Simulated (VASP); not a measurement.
Runs of VASP 6.6.1 on CoSn3. The structure is that of space group Pm-3m (No. 221), or close to it. The cells are those of the table. 

```tsv
cell	gap on the mesh (eV)	pressure (GPa)
a = 4.398 Å, 4 atoms	none	-1.3
a = 4.456 Å, 4 atoms	none	(b)
a = 4.082 Å, 4 atoms	none	26.2
a = 4.338 Å, 4 atoms	none	1.9
a = 4.277 Å, 4 atoms	none	(a)
a = 4.540 Å, 4 atoms	none	-6.7
a = 4.647 Å, 4 atoms	none	-9.1
```

Alike in all rows: task single point; level PBEsol; potentials or basis VASP PAW PBE potentials, release 64 (Sn_d, Co); no spin polarisation; k mesh 10 × 10 × 10; cutoff (eV) 520; smearing gaussian 0.1 eV.

Q: Estimate the missing entries.

A: (a) 6.0; (b) -3.8.

Caveats: the PAW data sets were made with another functional, which shifts forces and pressure a little; spin-orbit coupling is left out, which moves the levels of the heavy elements; the run has no spin polarisation; the cell stands under tension (at least some runs); the cell stands under pressure (at least some runs).

A k mesh can miss the band edges, and the runs leave out spin-orbit coupling on Sn.

A gap of «none» marks levels without a gap at the run's occupations.

Run times: 7 timed runs behind this (PBEsol single point; inputs of 4 atoms) took 70 s to 2 min of wall time each (median 1.8 min), on one MPI rank of AMD EPYC 9R45 (Zen 5). Launch command: `mpirun -np 1 vasp_std > vasp.out`. The hosts were shared with other jobs.
